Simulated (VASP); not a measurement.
# In2Ga (Fm-3m) in VASP: single point with PBE

Aim: the single point of In2Ga with PBE.

All numbers are computed with VASP 6.6.1; they aren't measurements. Logs are shortened: lines on timing, memory, paths and dates and some standing lists are left out, and cuts for length are marked.

## 1. The cell of the first run

The structure is cubic, space group Fm-3m (No. 225). Conventional cell: a = 6.370 Å, b = 6.370 Å, c = 6.370 Å, α = 90.00°, β = 90.00°, γ = 90.00°. Within 3.6 Å of In (site symmetry -43m) lie 4 Ga at 2.76 Å and 6 In at 3.19 Å. Ga (site symmetry m-3m) has 8 In at 2.76 Å within 3.6 Å.

## 2. Single point, PBE

File INCAR:

```
SYSTEM = In2Ga
PREC = Accurate
ENCUT = 500
EDIFF = 1E-6
ISMEAR = 0
SIGMA = 0.1
LREAL = .FALSE.
LASPH = .TRUE.
NELM = 120
ALGO = Normal
ISIF = 2
LWAVE = .FALSE.
LCHARG = .TRUE.
GGA = PE
LELF = .TRUE.
LVHAR = .TRUE.
NBANDS = 26
GGA_COMPAT = .FALSE.
```

File KPOINTS:

```
regular mesh
0
G
  6 6 6
  0 0 0
```

File POSCAR:

```
In2Ga
1.0
    0.0000000000      3.1850669745      3.1850669745
    3.1850669745      0.0000000000      3.1850669745
    3.1850669745      3.1850669745      0.0000000000
In Ga
2 1
Direct
    0.2500000000      0.2500000000      0.2500000000
    0.7500000000      0.7500000000      0.7500000000
    0.0000000000      0.0000000000      0.0000000000
```

Potentials or basis: VASP PAW PBE potentials, release 64 (In_d, Ga_d).

Command:

```console
cat potpaw_PBE.64/In_d/POTCAR potpaw_PBE.64/Ga_d/POTCAR > POTCAR
mpirun -np 1 vasp_std > vasp.out
```

OUTCAR:

```text
SYSTEM = In2Ga
   PREC = Accurate
   ENCUT = 500
   EDIFF = 1E-6
   ISMEAR = 0
   LREAL = .FALSE.
   LASPH = .TRUE.
   NELM = 120
   ISIF = 2
   GGA = PE

 ion  position               nearest neighbor table
   1  0.250  0.250  0.250-   3 2.76   3 2.76   3 2.76   3 2.76   2 3.19   2 3.19   2 3.19   2 3.19
                             2 3.19   2 3.19
   2  0.750  0.750  0.750-   3 2.76   3 2.76   3 2.76   3 2.76   1 3.19   1 3.19   1 3.19   1 3.19
                             1 3.19   1 3.19
   3  0.000  0.000  0.000-   2 2.76   2 2.76   2 2.76   1 2.76   2 2.76   1 2.76   1 2.76   1 2.76

  LATTYP: Found a face centered cubic cell.
 ALAT       =     6.3701339490

  Lattice vectors:

 A1 = (   0.0000000000,   3.1850669745,   3.1850669745)
 A2 = (   3.1850669745,   0.0000000000,   3.1850669745)
 A3 = (   3.1850669745,   3.1850669745,   0.0000000000)

Analysis of symmetry for initial positions (statically):
=====================================================================
 Subroutine PRICEL returns:
 Original cell was already a primitive cell.

 Routine SETGRP: Setting up the symmetry group for a
 face centered cubic supercell.

 Subroutine GETGRP returns: Found 48 space group operations
 (whereof 48 operations were pure point group operations)
 out of a pool of 48 trial point group operations.

The static configuration has the point symmetry O_h .

Analysis of symmetry for dynamics (positions and initial velocities):
=====================================================================
 Subroutine PRICEL returns:
 Original cell was already a primitive cell.

 Routine SETGRP: Setting up the symmetry group for a
 face centered cubic supercell.

 Subroutine GETGRP returns: Found 48 space group operations
 (whereof 48 operations were pure point group operations)
 out of a pool of 48 trial point group operations.

The dynamic configuration has the point symmetry O_h .

 Subroutine INISYM returns: Found 48 space group operations
 (whereof 48 operations are pure point group operations),
 and found     1 'primitive' translations

----------------------------------------------------------------------------------------

                                     Primitive cell

  volume of cell :      64.6228

  direct lattice vectors                    reciprocal lattice vectors
     0.000000000  3.185066975  3.185066975    -0.156982570  0.156982570  0.156982570
     3.185066975  0.000000000  3.185066975     0.156982570 -0.156982570  0.156982570
     3.185066975  3.185066975  0.000000000     0.156982570  0.156982570 -0.156982570
[... 77 lines left out ...]
   EDIFF  = 0.1E-05   stopping-criterion for ELM
   LREAL  =      F    real-space projection
   EDIFFG = 0.1E-04   stopping-criterion for IOM
   NSW    =      0    number of steps for IOM
   IBRION =     -1    ionic relax: 0-MD 1-quasi-New 2-CG
   NFREE  =      0    steps in history (QN), initial steepest desc. (CG)
   ISIF   =      2    stress and relaxation
   ISYM   =      2    0-nonsym 1-usesym 2-fastsym
   POTIM  = 0.5000    time-step for ionic-motion
   TEBEG  =    0.0;   TEEND  =   0.0 temperature during run
   PSTRESS=    0.0 pullay stress
   NELECT =      39.0000    total number of electrons
   NUPDOWN=      -1.0000    fix difference up-down
   EMIN   =  10.00;   EMAX   =-10.00  energy-range for DOS
   EFERMI =   0.00;   METHOD = LEGACY
   ISMEAR =     0;   SIGMA  =   0.10  broadening in eV -4-tet -1-fermi 0-gaus
   EFERMI_NEDOS =   21; number of points for ismear=-14 and -15
   IALGO  =     38    algorithm
   IMIX   =      4    mixing-type and parameters
     AMIX     =   0.40;   BMIX     =  1.00
     AMIX_MAG =   1.60;   BMIX_MAG =  1.00
  volume/ion in A,a.u.               =      21.54       145.37
  Fermi-wavevector in a.u.,A,eV,Ry     =   1.383464  2.614367 26.041171  1.913972
  Thomas-Fermi vector in A             =   2.508059
   LORBIT       =      0    0 simple, 1 ext, 2 COOP (PROOUT), +10 PAW based schemes
   GGA     = PE    functional components
   LHFCALC =     F    Hartree Fock is set to
   AEXX    =    0.0000 exact exchange contribution
   IVDW    =     0    specifies the selected vdW correction
   LEPSILON=     F    determine dielectric tensor
   LRPA    =     F    only Hartree local field effects (RPA)
 non-spin polarized calculation
 Gauss-broadening in eV      SIGMA  =   0.10
  energy-cutoff  :      500.00
  volume of cell :       64.62
 maximum number of plane-waves:      1676
 NGX is ok and might be reduce to    36

 number of electron      39.0000021 magnetization

 Free energy of the ion-electron system (eV)
  ---------------------------------------------------
  ext. energy  EPLUGINS =         0.00000000
  ---------------------------------------------------
  free energy    TOTEN  =        -7.36073077 eV

  energy without entropy =       -7.35275145  energy(sigma->0) =       -7.35674111

 E-fermi :   8.1174     XC(G=0): -10.7641

 val. band max:        8.0256645121   @ k =   0.1667   0.0000   0.0000
 cond. band min:       8.1845076487   @ k =  -0.1667   0.1667   0.0000
 fundamental gap:      0.1588431366
 Fermi energy:         8.1173707534

 k-point     1 :       0.0000    0.0000    0.0000
  band No.  band energies     occupation
      1      -7.2784      2.00000
      2      -7.2784      2.00000
      3      -7.1697      2.00000
      4      -7.1697      2.00000
      5      -7.1697      2.00000
      6      -6.8829      2.00000
[... 453 lines left out ...]
     25      16.9192      0.00000
     26      17.2867      0.00000

------------------------ aborting loop because EDIFF is reached ----------------------------------------

  FORCE on cell =-STRESS in cart. coord.  units (eV):
  Direction    XX          YY          ZZ          XY          YZ          ZX
  --------------------------------------------------------------------------------------
  -------------------------------------------------------------------------------------
  Total        5.4762207      5.4762207      5.4762207     -0.0000000     -0.0000000     -0.0000000
  in kB      135.7706276    135.7706276    135.7706276     -0.0000000     -0.0000000     -0.0000000
  external PRESSURE =     135.7706276 kB  Pullay stress =       0.0000000 kB

 VOLUME and BASIS-vectors are now :
 -----------------------------------------------------------------------------
  energy-cutoff  :      500.00
  volume of cell :       64.62
      direct lattice vectors                 reciprocal lattice vectors
     0.000000000  3.185066975  3.185066975    -0.156982570  0.156982570  0.156982570
     3.185066975  0.000000000  3.185066975     0.156982570 -0.156982570  0.156982570
     3.185066975  3.185066975  0.000000000     0.156982570  0.156982570 -0.156982570

 POSITION                                       TOTAL-FORCE (eV/Angst)
 -----------------------------------------------------------------------------------
      1.59253      1.59253      1.59253        -0.000000     -0.000000     -0.000000
      4.77760      4.77760      4.77760         0.000000      0.000000      0.000000
      0.00000      0.00000      0.00000        -0.000000     -0.000000     -0.000000
 -----------------------------------------------------------------------------------
    total drift:                                0.000000      0.000000      0.000000

  FREE ENERGIE OF THE ION-ELECTRON SYSTEM (eV)
  ---------------------------------------------------
  free  energy   TOTEN  =        -7.3607307720 eV

  energy  without entropy=       -7.3527514495  energy(sigma->0) =       -7.35674111
```

stdout:

```text
POSCAR found type information on POSCAR InGa
 POSCAR found :  2 types and       3 ions
 scaLAPACK will be used
 LDA part: xc-table for (Slater+PW92), standard interpolation
 POSCAR, INCAR and KPOINTS ok, starting setup
 FFT: planning ... GRIDC
 FFT: planning ... GRID_SOFT
 FFT: planning ... GRID
 WAVECAR not read
 entering main loop
```

Wall time 49 s (1 thread of AMD EPYC (Zen 3), shared host); peak memory 0.18 GiB.

What came out:

```
Free energy            : -7.3607 eV
Pressure               : 13.6 GPa
Band gap on the k mesh : zero (an odd number of electrons rules out a gap without spin polarisation)
```

Levels at points of the mesh, in eV from the Fermi level:
| k point | band 18 | band 19 | band 20 | band 21 | band 22 | band 23 |
| --- | --- | --- | --- | --- | --- | --- |
| (0.00, 0.00, 0.00) | 0.65 | 0.65 | 0.73 | 0.94 | 1.12 | 1.12 |
| (0.50, 0.00, 0.00) | -1.00 | -0.76 | -0.76 | 1.56 | 1.56 | 2.89 |
| (0.50, 0.50, 0.00) | -3.17 | -3.17 | -2.99 | 0.18 | 7.70 | 7.70 |

Caveat: the cell stands under pressure; spin-orbit coupling is left out, which moves the levels of the heavy elements.

The gap in the log of VASP goes by the Fermi energy; the results here count the filled bands.